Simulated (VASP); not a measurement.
# HoAuF4: relaxation of cell and atoms with PBE

HoAuF4:

```
Ho Au F
1.0
     0.00000    4.35618    4.47688
     2.72273    0.00000    4.47688
     2.72273    4.35618    0.00000
Ho Au F
1 1 4
Direct
  0.50000 0.50000 0.50000
  0.75000 0.75000 0.75000
  0.25000 0.25000 0.25000
  0.11695 0.11695 0.38305
  0.38305 0.38305 0.11695
  0.00000 0.00000 0.00000
```

The cell was generated, and may not be a known phase.

* Program: VASP 6.6.1
* Task: relaxation of cell and atoms
* Functional: PBE
* Potentials or basis: VASP PAW PBE potentials, release 64 (Ho_3, Au, F), 4f in core
* Cutoff: 600 eV
* k mesh: 3 × 3 × 3
* Occupations: gaussian, width 0.15 eV
* Spin: no spin polarisation
* Dipole correction: no
* Further INCAR settings: ALGO = Normal; EDIFF = 1e-07; IBRION = 2; EDIFFG = -0.08; NSW = 36; ISIF = 3

The relaxed volume is 16.74 Å³/atom. The relaxed cell is a = 7.103 Å, b = 6.353 Å, c = 4.431 Å, α = 80.25°, β = 61.82°, γ = 37.93° and the space group after relaxing (to 0.1 Å) is F222 (No. 22). The energy gained by relaxing is 3297.9 meV/atom. The ionic steps are 20 and the pressure after relaxing is 0.0 GPa. The largest force after relaxing is 0.016 eV/Å. The band gap on the k mesh is 0.09 eV (least direct gap 1.39 eV).

Forces in eV/Å, atoms in the order of the input:
```
Ho   0.000  0.000  0.000
Au   0.000  0.000  0.000
F    0.000  0.000  0.000
F    0.000  0.000  0.016
F    0.000  0.000 -0.016
F    0.000  0.000  0.000
```

Stress tensor (GPa, compression positive):
```
-0.11  0.00  0.00
 0.00  0.24  0.00
 0.00  0.00 -0.24
```

The path:
| step | energy change (eV) | largest force (eV/Å) | pressure (GPa) | volume (Å³) |
| --- | --- | --- | --- | --- |
| 1 | 0.0000 | 39.0362 | 37.64 | 106.20 |
| 2 | -9.5524 | 0.9037 | -33.91 | 161.48 |
| 3 | -16.7043 | 0.7785 | -14.69 | 131.01 |
| 4 | -16.7040 | 0.7902 | -14.58 | 130.55 |
| 5 | -16.6821 | 0.8563 | -14.21 | 128.13 |
| 6 | -19.0185 | 0.9026 | -3.90 | 100.64 |
| 7 | -19.1276 | 0.9745 | 0.85 | 95.63 |
| 8 | -19.1278 | 0.9857 | 1.55 | 95.04 |
| 9 | -19.2853 | 1.0367 | 1.79 | 95.07 |
| 10 | -19.3701 | 0.8454 | 2.59 | 95.03 |
| 11 | -19.3750 | 0.7516 | 3.01 | 95.00 |
| 12 | -19.4743 | 0.5059 | 0.57 | 97.69 |
| 13 | -19.5044 | 0.2558 | -1.26 | 100.11 |
| 14 | -19.6013 | 0.1812 | -1.03 | 100.13 |
| 15 | -19.7355 | 0.0266 | -0.47 | 99.96 |
| 16 | -19.7428 | 0.0853 | -0.38 | 99.83 |
| 17 | -19.7812 | 0.0511 | 1.18 | 99.10 |
| 18 | -19.7812 | 0.0503 | 1.22 | 99.08 |
| 19 | -19.7852 | 0.0022 | -0.69 | 101.22 |
| 20 | -19.7871 | 0.0156 | -0.04 | 100.43 |

Final structure:
```cif
data_structure
_symmetry_space_group_name_H-M 'P 1'
_symmetry_Int_Tables_number 1
_cell_length_a 7.1034
_cell_length_b 6.3529
_cell_length_c 4.4307
_cell_angle_alpha 80.251
_cell_angle_beta 61.816
_cell_angle_gamma 37.932
_cell_volume 100.43
loop_
_atom_site_label
_atom_site_type_symbol
_atom_site_fract_x
_atom_site_fract_y
_atom_site_fract_z
_atom_site_occupancy
Ho1 Ho 0.50000 0.50000 0.50000 1
Au1 Au 0.75000 0.75000 0.75000 1
F1 F 0.25000 0.25000 0.25000 1
F2 F 0.94263 0.94263 0.55737 1
F3 F 0.55737 0.55737 0.94263 1
F4 F 0.00000 0.00000 0.00000 1
```

Levels at points of the mesh, in eV from the valence-band top:
| k point | band 21 | band 22 | band 23 | band 24 | band 25 | band 26 | band 27 | band 28 |
| --- | --- | --- | --- | --- | --- | --- | --- | --- |
| (0.00, 0.00, 0.00) | -2.43 | -2.11 | -1.89 | -1.31 | 0.09 | 3.84 | 4.16 | 4.84 |

Run time: 11 min on 1 thread of Intel(R) Xeon(R) 6975P-C (Granite Rapids), with other jobs on the host, peak memory 0.31 GiB.

Caveat: the k points lie up to 0.58 Å⁻¹ apart in the final cell; the standard files for N, O and F lose accuracy on very short bonds; the smearing spreads over this small gap; a cell axis changed by over 15 % at a fixed basis, so the end point is rough; spin-orbit coupling is left out, which moves the levels of the heavy elements; the 4f electrons are frozen in the core, so they carry no moment and show no levels. Spin polarisation is off, so any magnetic state and its effect on volume and gap are missing.
